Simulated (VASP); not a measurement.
Ir, 12 atoms in the cell. The structure is trigonal, space group R-3m (No. 166). Conventional cell: a = 6.279 Å, b = 6.279 Å, c = 16.061 Å, α = 90.00°, β = 90.00°, γ = 120.00°. Within 2.8 Å of Ir (site symmetry m) lie 6 Ir at 2.13 to 2.31 Å. Within 3.0 Å of Ir (site symmetry m) lie 7 Ir at 2.28 to 2.57 Å. 

```yaml
Program: VASP 6.6.1
Task: single point
Functional: PBE
Potentials_or_basis: VASP PAW PBE potentials, release 64 (Ir_sv_GW)
Cutoff: 560 eV
k_mesh: 6 × 6 × 6
Occupations: gaussian, width 0.1 eV
Spin: no spin polarisation
Dipole_correction: no
Further_INCAR_settings: ALGO = Normal; EDIFF = 1e-06; NBANDS = 114
```

Potentials or basis: VASP PAW PBE potentials, release 64 (Ir_sv_GW).

Command:

```sh
$ cat potpaw_PBE.64/Ir_sv_GW/POTCAR > POTCAR
$ mpirun -np 1 vasp_std > vasp.out
```

Hardware: 1 thread of Intel(R) Xeon(R) Platinum 8488C (Sapphire Rapids), on a shared host.

How long does it take, and how much memory?

Wall time 15 min on 1 thread of Intel(R) Xeon(R) Platinum 8488C (Sapphire Rapids), on a shared host, peak memory 0.64 GiB. Counts: scf iterations 15, k points 32.
